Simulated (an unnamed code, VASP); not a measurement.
**Two plane-wave programs on AlIn3Sb2N2**

```
Al In Sb N
1.0
     5.15071    0.00000    0.00000
     0.00000    5.15071    0.00000
     0.00000    0.00000    7.94118
Al In Sb N
1 3 2 2
Direct
  0.50000 0.50000 0.87633
  0.50000 0.50000 0.30480
  0.50000 0.00000 0.04762
  0.00000 0.50000 0.04762
  0.50000 0.00000 0.52449
  0.00000 0.50000 0.52449
  0.00000 0.00000 0.30681
  0.00000 0.00000 0.94423
```

Alike in both runs: task relaxation of cell and atoms; functional PBE; k mesh 3 × 3 × 2; occupations gaussian, width 0.15 eV; no spin polarisation.

|  | VASP | unnamed code |
| --- | --- | --- |
| version | VASP 6.6.1 | unnamed code |
| potentials or method | VASP PAW PBE potentials, release 64 (Al, In_d, Sb, N), cutoff 600 eV | scalar-relativistic, plane waves, PAW |
| valence electrons in the cell | 62 | 82 |

```csv
,VASP,unnamed code,unnamed code less VASP
"gap on the k mesh at the Fermi level, each at its own relaxed structure (eV)",0.17,0.12,-0.059
relaxed volume (Å³/atom),22.02,22.12,+0.098
relaxed length of the cell vector where the two differ most in proportion (Å),8.151,8.176,+0.0252
```

VASP's potentials hold 62 valence electrons a cell and the unnamed code's 82, so a difference there can come from the potentials and not from the codes.

Spin-orbit coupling is off throughout. Noted on VASP's run: the volume moved by over 15 %.

Cost of the runs:

|  | VASP | unnamed code |
| --- | --- | --- |
| wall time | not given | 46 s |
| run on | 1 core | 1 thread |
| processor | Intel Xeon 6975P-C (Granite Rapids) | Intel Xeon 6975P-C (Granite Rapids) |
| launch command | `mpirun -np 1 vasp_std > vasp.out` | `dft run input.yaml --threads 1 --pin off --max-ram 2560MiB --backend cpu --events-out ev --progress --plain --runs-dir out` |

Each time is that of a single run on a host shared with other jobs, which can slow it. The unnamed code's time covers its whole relaxation, of 13 steps. The unnamed code was a development build.
